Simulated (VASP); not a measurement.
Wanted: the native input for a VASP 6.6.1 run.

```yaml
Task: single point
Functional: PBEsol
Potentials_or_basis: VASP PAW PBE potentials, release 64 (Al, Cl)
Cutoff: 520 eV
k_mesh: 2 × 4 × 1
Occupations: gaussian, width 0.05 eV
Spin: no spin polarisation
Dipole_correction: no
Further_INCAR_settings: LREAL = Auto; ALGO = Normal; EDIFF = 1e-06; NBANDS = 46
```

The structure of Al18Cl lies in POSCAR:

```
Al18Cl
1.0
   12.1500000000      0.0000000000      0.0000000000
    0.0000000000      5.7275650000      0.0000000000
    0.0000000000      0.0000000000     15.8637820000
Al Cl
18 1
Direct
    0.0000000000      0.0000000000      0.0630366700
    0.3333333300      0.0000000000      0.0630366700
    0.6666666700      0.0000000000      0.0630366700
    0.0000000000      0.4999999900      0.0630366700
    0.3333333300      0.4999999900      0.0630366700
    0.6666666700      0.4999999900      0.0630366700
    0.1666864637      0.2500925755      0.1524519141
    0.4997609563      0.2501060636      0.1530703724
    0.8333706527      0.2501439875      0.1537441563
    0.1693900136      0.7501377494      0.1520220469
    0.4972099000      0.7500856693      0.1524261725
    0.8333651085      0.7501402295      0.1549783228
    0.0026309070     -0.0024324396      0.2426356402
    0.3328937157      0.0181047075      0.2436943718
    0.6642465403     -0.0023599955      0.2427192471
    0.0026276029      0.5028115381      0.2426575709
    0.3328709560      0.4838226856      0.2435836945
    0.6642506685      0.5027245196      0.2427401379
    0.3328146219      0.7517241255      0.3595344232
```

These files were run (other wordings do the same):

INCAR

```
SYSTEM = Al18Cl
ALGO     = Normal         ! electronic algorithm
EDIFF    = 1E-6           ! SCF threshold, eV
ENCUT    = 520            ! plane-wave cutoff, eV
GGA      = PS             ! functional
ISIF     = 2              ! what is computed and relaxed
ISMEAR   = 0              ! smearing method
LASPH    = .TRUE.         ! aspherical terms in the spheres
LCHARG   = .TRUE.         ! write CHGCAR
LELF     = .TRUE.         ! ELF
LREAL    = Auto         
LVHAR    = .TRUE.       
LWAVE    = .FALSE.        ! write WAVECAR
NBANDS   = 46             ! bands
NELM     = 60             ! most SCF steps
PREC     = Accurate       ! precision mode
SIGMA    = 0.05           ! smearing width, eV
```

KPOINTS

```
k-points
0
G
  2 4 1
  0 0 0
```

Potentials or basis: VASP PAW PBE potentials, release 64 (Al, Cl).

Command:

```bash
$ cat potpaw_PBE.64/Al/POTCAR potpaw_PBE.64/Cl/POTCAR > POTCAR
$ mpirun -np 1 vasp_std > vasp.out
```

It gave:

```
Largest force          : 0.374 eV/Å
Band gap on the k mesh : zero (an odd number of electrons rules out a gap without spin polarisation)
```

Caveat: there is no dipole correction, which matters where the two faces differ; the PAW data sets were made with another functional, which shifts forces and pressure a little.

It took 18 min on 1 thread of Intel(R) Xeon(R) Platinum 8488C (Sapphire Rapids), with other jobs on the host, peak memory 1 GiB.
